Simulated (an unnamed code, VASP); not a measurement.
One calculation of SnTeO4, two programs

```
Sn Te O
1.0
    -2.54086    2.54086    2.86737
     2.54086   -2.54086    2.86737
     2.54086    2.54086   -2.86737
Sn Te O
1 1 4
Direct
  0.00000 0.00000 0.00000
  0.50000 0.50000 0.00000
  0.95369 0.45369 0.90738
  0.54631 0.04631 0.09262
  0.04631 0.95369 0.50000
  0.45369 0.54631 0.50000
```

Change from the starting cell: species swapped into the Zr4FeCo type (I422, No. 97).

Alike in both runs: functional PBE; k mesh 10 × 10 × 10; occupations gaussian, width 0.1 eV; no spin polarisation.

The unnamed code relaxed the structure, and its values are those at the end. VASP's run is a single point on that final structure, the one shown.

|  | VASP | unnamed code |
| --- | --- | --- |
| version | VASP 6.6.1 | unnamed code |
| potentials or method | VASP PAW PBE potentials, release 64 (Sn_d, Te, O) | scalar-relativistic, plane waves, PAW |
| plane-wave cutoff (eV) | 520 | 420 |
| valence electrons in the cell | 44 | 54 |

The unnamed code gave:

* gap on the k mesh at the Fermi level (eV): none
* pressure (GPa): 0.0
* rms of the force components (eV/Å): 0.000

Q: Which values does VASP return?

A: gap on the k mesh at the Fermi level (eV): none; pressure (GPa): -0.3; rms of the force components (eV/Å): 0.004.

A gap of «none» marks a metal or a gap that the smearing closes. VASP's potentials hold 44 valence electrons a cell and the unnamed code's 54, so a difference there can come from the potentials and not from the codes.

Neither program's run includes spin-orbit coupling.

Run times:

- unnamed code: 75 s of wall time on 1 thread of an Intel Xeon 6975P-C (Granite Rapids), started by `dft run input.yaml --threads 1 --pin off --max-ram 2560MiB --backend cpu --events-out ev --progress --plain --runs-dir out`.

Each run was timed once on a shared host, so it is rough. The unnamed code's time covers its whole relaxation, of 7 steps. The unnamed code was a development build. These times show the scale of the cost.
